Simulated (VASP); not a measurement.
# C in VASP: single point with PBE

Aim: the single point of C with PBE.

Everything below comes from runs of VASP 6.6.1. Logs are shortened: lines on timing, memory, paths and dates and some standing lists are left out, and cuts for length are marked.

## (1) The cell of the first run

The cell holds a wire or tube with vacuum around it, 11 atoms: a = 4.272 Å, b = 8.872 Å, c = 20.279 Å, α = 90.00°, β = 90.00°, γ = 103.93°.

## (2) Single point, PBE

Contents of INCAR:

```
PREC = Accurate
ENCUT = 520
EDIFF = 1E-6
ISMEAR = 0
SIGMA = 0.1
LREAL = F
LASPH = T
NELM = 120
ALGO = Normal
ISIF = 2
LWAVE = F
LCHARG = F
LDIPOL = T
IDIPOL = 3
DIPOL = 0.5 0.5 0.333
GGA = PE
ISYM = 0
NBANDS = 33
GGA_COMPAT = F
NELMDL = -8
```

Contents of KPOINTS:

```
Automatic mesh
0
Gamma
  7 3 1
```

Contents of POSCAR:

```
C
1.0
    4.2718357708      0.0000000000      0.0000000000
   -2.1359178854      8.6110540238      0.0000000000
    0.0000000000      0.0000000000     20.2788004813
C
11
Direct
    0.1564123854      0.9794914374      0.1972503257
    0.8230790520      0.9794914374      0.1972503257
    0.6461581040      0.9589828748      0.2574344554
    0.3128247708      0.9589828748      0.2574344554
    0.1338042252      0.9383827949      0.3175270426
    0.8045778963      0.9383825959      0.3175270455
    0.6222260098      0.9176685708      0.3778997975
    0.2954418906      0.9176685766      0.3778997213
    0.0947392957      0.8987953138      0.4329048587
    0.8040522437      0.8987946148      0.4329053136
    0.0947392957      0.8987953138      0.5006884711
```

Potentials or basis: VASP PAW PBE potentials, release 64 (C).

Started as:

```
> cat potpaw_PBE.64/C/POTCAR > POTCAR
> mpirun -np 1 vasp_std > vasp.out
```

OUTCAR:

```text
PREC = Accurate
   ENCUT = 520
   EDIFF = 1E-6
   ISMEAR = 0
   LREAL = F
   LASPH = T
   NELM = 120
   ISIF = 2
   GGA = PE
   ISYM = 0
   NELMDL = -8

 ion  position               nearest neighbor table
   1  0.156  0.979  0.197-   2 1.42   4 1.42
   2  0.823  0.979  0.197-   1 1.42   3 1.42
   3  0.646  0.959  0.257-   4 1.42   2 1.42   6 1.43
   4  0.313  0.959  0.257-   3 1.42   1 1.42   5 1.43
   5  0.134  0.938  0.318-   6 1.41   4 1.43   8 1.44
   6  0.805  0.938  0.318-   5 1.41   3 1.43   7 1.44
   7  0.622  0.918  0.378-  10 1.39   8 1.40   6 1.44
   8  0.295  0.918  0.378-   9 1.39   7 1.40   5 1.44
   9  0.095  0.899  0.433-  10 1.24  11 1.37   8 1.39
  10  0.804  0.899  0.433-   9 1.24   7 1.39  11 1.85
  11  0.095  0.899  0.501-   9 1.37  10 1.85

IMPORTANT INFORMATION: All symmetrisations will be switched off!
NOSYMM: (Re-)initialisation of all symmetry stuff for point group C_1.

----------------------------------------------------------------------------------------

                                     Primitive cell

  volume of cell :     745.9559

  direct lattice vectors                    reciprocal lattice vectors
     4.271835771  0.000000000  0.000000000     0.234091396  0.058064901  0.000000000
    -2.135917885  8.611054024  0.000000000     0.000000000  0.116129802  0.000000000
     0.000000000  0.000000000 20.278800481     0.000000000  0.000000000  0.049312581

  length of vectors
     4.271835771  8.872000711 20.278800481     0.241185229  0.116129802  0.049312581

  position of ions in fractional coordinates (direct lattice)
     0.156412385  0.979491437  0.197250326
     0.823079052  0.979491437  0.197250326
     0.646158104  0.958982875  0.257434455
     0.312824771  0.958982875  0.257434455
     0.133804225  0.938382795  0.317527043
     0.804577896  0.938382596  0.317527046
     0.622226010  0.917668571  0.377899797
     0.295441891  0.917668577  0.377899721
     0.094739296  0.898795314  0.432904859
     0.804052244  0.898794615  0.432905314
     0.094739296  0.898795314  0.500688471

  ion indices of the primitive-cell ions
   primitive index   ion index
                 1           1
                 2           2
                 3           3
                 4           4
                 5           5
                 6           6
                 7           7
                 8           8
                 9           9
                10          10
                11          11

[... 94 lines left out ...]
   ISMEAR =     0;   SIGMA  =   0.10  broadening in eV -4-tet -1-fermi 0-gaus
   EFERMI_NEDOS =   21; number of points for ismear=-14 and -15
   IALGO  =     38    algorithm
   IMIX   =      4    mixing-type and parameters
     AMIX     =   0.40;   BMIX     =  1.00
     AMIX_MAG =   1.60;   BMIX_MAG =  1.00
  volume/ion in A,a.u.               =      67.81       457.63
  Fermi-wavevector in a.u.,A,eV,Ry     =   0.637267  1.204260  5.525449  0.406109
  Thomas-Fermi vector in A             =   1.702216
   LORBIT       =      0    0 simple, 1 ext, 2 COOP (PROOUT), +10 PAW based schemes
   GGA     = PE    functional components
   LHFCALC =     F    Hartree Fock is set to
   AEXX    =    0.0000 exact exchange contribution
   IVDW    =     0    specifies the selected vdW correction
   LEPSILON=     F    determine dielectric tensor
   LRPA    =     F    only Hartree local field effects (RPA)
 non-spin polarized calculation
 Gauss-broadening in eV      SIGMA  =   0.10
  energy-cutoff  :      520.00
  volume of cell :      745.96
 maximum number of plane-waves:     20148
   NGX = 15   NGY = 33   NGZ = 75

 dipolmoment           0.000000      0.000000     -0.000004 electrons x Angstroem

 number of electron      44.0000000 magnetization

 dipolmoment           0.000000      0.000000      0.216059 electrons x Angstroem

 Free energy of the ion-electron system (eV)
  ---------------------------------------------------
  ext. energy  EPLUGINS =         0.00000000
  ---------------------------------------------------
  free energy    TOTEN  =       -88.61930264 eV

  energy without entropy =      -88.60165033  energy(sigma->0) =      -88.61047649

 E-fermi :  -4.9966     XC(G=0):  -2.1737

 val. band max:       -5.0380404611   @ k =   0.0000   0.0000   0.0000
 cond. band min:      -4.9243914773   @ k =   0.4286   0.3333   0.0000
 fundamental gap:      0.1136489838
 Fermi energy:        -4.9966418903

 k-point     1 :       0.0000    0.0000    0.0000
  band No.  band energies     occupation
      1     -23.5032      2.00000
      2     -22.1122      2.00000
      3     -20.1355      2.00000
      4     -18.1141      2.00000
      5     -17.7343      2.00000
      6     -17.0342      2.00000
[... 385 lines left out ...]
     32       1.5119      0.00000
     33       1.9230      0.00000

------------------------ aborting loop because EDIFF is reached ----------------------------------------

 vacuum level on the upper side and lower side of the slab       (xc-potential included)         0.513        -0.523

  FORCE on cell =-STRESS in cart. coord.  units (eV):
  Direction    XX          YY          ZZ          XY          YZ          ZX
  --------------------------------------------------------------------------------------
  -------------------------------------------------------------------------------------
  Total        5.7189307     -0.0497482      0.3845236      0.2974437     -0.0543721     -5.1242037
  in kB       12.2832218     -0.1068500      0.8258868      0.6388550     -0.1167813    -11.0058564
  external PRESSURE =       4.3340862 kB  Pullay stress =       0.0000000 kB

 VOLUME and BASIS-vectors are now :
 -----------------------------------------------------------------------------
  energy-cutoff  :      520.00
  volume of cell :      745.96
      direct lattice vectors                 reciprocal lattice vectors
     4.271835771  0.000000000  0.000000000     0.234091396  0.058064901  0.000000000
    -2.135917885  8.611054024  0.000000000     0.000000000  0.116129802  0.000000000
     0.000000000  0.000000000 20.278800481     0.000000000  0.000000000  0.049312581

 POSITION                                       TOTAL-FORCE (eV/Angst)
 -----------------------------------------------------------------------------------
     -1.42395      8.43445      4.00000        -7.464905     -0.171670      1.138701
      1.42395      8.43445      4.00000         7.592341     -0.153046      1.084829
      0.71197      8.25785      5.22046        -0.507577      0.146378     -0.911686
     -0.71197      8.25785      5.22046         0.556879      0.185445     -1.232666
     -1.43272      8.08046      6.43907         0.651947     -0.037878      0.222817
      1.43272      8.08046      6.43907        -0.384536      0.063664     -0.324896
      0.69798      7.90209      7.66335        -0.493369     -0.032886     -0.462381
     -0.69799      7.90209      7.66335         1.060293      0.160940     -2.296981
     -1.51504      7.73958      8.77879         7.694458      0.081634     -0.493848
      1.51503      7.73957      8.77880        -6.463245     -0.079584      3.178664
     -1.51504      7.73958     10.15336        -2.242288     -0.162996      0.097445
 -----------------------------------------------------------------------------------
    total drift:                               -0.000124     -0.000381     -0.000175

  FREE ENERGIE OF THE ION-ELECTRON SYSTEM (eV)
  ---------------------------------------------------
  free  energy   TOTEN  =       -88.6193026411 eV

  energy  without entropy=      -88.6016503345  energy(sigma->0) =      -88.61047649

 vacuum level on the upper side and lower side of the slab         2.096         1.034
```

stdout:

```text
POSCAR found type information on POSCAR C
 POSCAR found :  1 types and      11 ions
 scaLAPACK will be used
 LDA part: xc-table for (Slater+PW92), standard interpolation
 -----------------------------------------------------------------------------
|                                                                             |
|           W    W    AA    RRRRR   N    N  II  N    N   GGGG   !!!           |
|           W    W   A  A   R    R  NN   N  II  NN   N  G    G  !!!           |
|           W    W  A    A  R    R  N N  N  II  N N  N  G       !!!           |
|           W WW W  AAAAAA  RRRRR   N  N N  II  N  N N  G  GGG   !            |
|           WW  WW  A    A  R   R   N   NN  II  N   NN  G    G                |
|           W    W  A    A  R    R  N    N  II  N    N   GGGG   !!!           |
|                                                                             |
|     Your reciprocal lattice and k-lattice belong to different lattice       |
|     classes:                                                                |
|                                                                             |
|        The reciprocal lattice is base centered orthorhombic,                |
|        whereas your k-lattice is simple monoclinic.                         |
|                                                                             |
|     Results are often still useful ...                                      |
|                                                                             |
 -----------------------------------------------------------------------------

 POSCAR, INCAR and KPOINTS ok, starting setup
 FFT: planning ... GRIDC
 FFT: planning ... GRID_SOFT
 FFT: planning ... GRID
 WAVECAR not read
 entering main loop
```

Run time: 16 min. Hardware: 1 thread of Oxide Virtual Turin-like, shared host; peak memory 0.73 GiB.

Results:

```
Free energy            : -88.6193 eV
Largest force          : 7.711 eV/Å
Band gap on the k mesh : 0.11 eV (least direct gap 0.96 eV)
```

Forces in eV/Å, atoms in the order of the input:
```
C   -7.465 -0.172  1.139
C    7.592 -0.153  1.085
C   -0.508  0.146 -0.912
C    0.557  0.185 -1.233
C    0.652 -0.038  0.223
C   -0.385  0.064 -0.325
C   -0.493 -0.033 -0.462
C    1.060  0.161 -2.297
C    7.694  0.082 -0.494
C   -6.463 -0.080  3.179
C   -2.242 -0.163  0.097
```

Levels at points of the mesh, in eV from the valence-band top:
| k point | band 18 | band 19 | band 20 | band 21 | band 22 | band 23 | band 24 | band 25 | band 26 | band 27 |
| --- | --- | --- | --- | --- | --- | --- | --- | --- | --- | --- |
| (0.00, 0.00, 0.00) | -1.28 | -1.15 | -0.86 | -0.09 | 0.00 | 1.11 | 1.38 | 1.92 | 2.97 | 3.71 |
